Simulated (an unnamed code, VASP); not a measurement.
# GaSbTeSe2: VASP beside the unnamed code

File INCAR:

```
SYSTEM = GaSbTeSe2
ALGO = Normal
EDIFF = 1E-7
EDIFFG = -0.01
ENCUT = 600
GGA = PE
IBRION = 2
ISIF = 3
ISMEAR = 0
LASPH = .TRUE.
LCHARG = .FALSE.
LREAL = .FALSE.
LWAVE = .FALSE.
NELM = 60
NSW = 100
PREC = Accurate
SIGMA = 0.1
```

The input KPOINTS:

```
k-points
0
G
  12 12 4
  0 0 0
```

Contents of POSCAR:

```
GaSbTeSe2
1.0
    4.0900406961      0.0000000000      0.0000000000
   -2.0450203480      3.5420791453      0.0000000000
    0.0000000000      0.0000000000     10.6108547082
Ga Sb Te Se
1 1 1 2
Direct
    0.6666666667      0.3333333333      0.3831032217
    0.3333333333      0.6666666667      0.7752077995
    0.0000000000      0.0000000000      0.9468889635
    0.3333333333      0.6666666667      0.2872662741
    0.6666666667      0.3333333333      0.6075337713
```

Input for the unnamed code:

```yaml
crystal:
  lattice:
    - [4.0900406961, 0.0, 0.0]
    - [-2.045020348, 3.5420791453, 0.0]
    - [0.0, 0.0, 10.6108547082]
  atoms:
    - { symbol: Ga, position: [0.6666666667, 0.3333333333, 0.3831032217] }
    - { symbol: Sb, position: [0.3333333333, 0.6666666667, 0.7752077995] }
    - { symbol: Te, position: [0.0, 0.0, 0.9468889635] }
    - { symbol: Se, position: [0.3333333333, 0.6666666667, 0.2872662741] }
    - { symbol: Se, position: [0.6666666667, 0.3333333333, 0.6075337713] }
basis:
  ecutwfc: 420
kpoints:
  mp_grid: { grid: [12, 12, 4] }
hamiltonian:
  xc: pbe
scf:
  occupations: { method: gaussian, width: 0.1 }
output:
  forces: true
  stress: true
  eigenvalues: true
relax:
  adjacent_minimum: "off"
  f_tol: 0.01
  max_steps: 80
  cell: { stress_tol: 0.05 }
```

Change from the starting cell: species swapped into the TbZnCuAs2 type (P3m1, No. 156).

Alike in both runs: task relaxation of cell and atoms; functional PBE; k mesh 12 × 12 × 4; occupations gaussian, width 0.1 eV; no spin polarisation.

```csv
,VASP,unnamed code
version,VASP 6.6.1,unnamed code
potentials or method,"VASP PAW PBE potentials, release 64 (Ga_d, Sb, Te, Se)","scalar-relativistic, plane waves, PAW"
plane-wave cutoff (eV),600,420
valence electrons in the cell,36,76
```

VASP gave:

| Item | Value |
| --- | --- |
| gap on the k mesh at the Fermi level, each at its own relaxed structure (eV) | none |
| relaxed volume (Å³/atom) | 31.13 |
| relaxed length of the cell vector where the two differ most in proportion (Å) | 10.827 |

Estimate the unnamed code's values.

gap on the k mesh at the Fermi level, each at its own relaxed structure (eV): none; relaxed volume (Å³/atom): 31.21; relaxed length of the cell vector where the two differ most in proportion (Å): 10.856.

A gap of «none» marks a metal or a gap that the smearing closes. VASP's potentials hold 36 valence electrons a cell and the unnamed code's 76, so a difference there can come from the potentials and not from the codes.

Neither program's run includes spin-orbit coupling.

How long it took:

- unnamed code: 195 s of wall time on 1 thread of an Intel Xeon 6975P-C (Granite Rapids), started by `dft run input.yaml --threads 1 --pin off --max-ram 2560MiB --backend cpu --events-out ev --progress --plain --runs-dir out`.

Each time is that of a single run on a shared host, so it is rough. The unnamed code's time covers its whole relaxation, of 8 steps. The unnamed code was a development build.
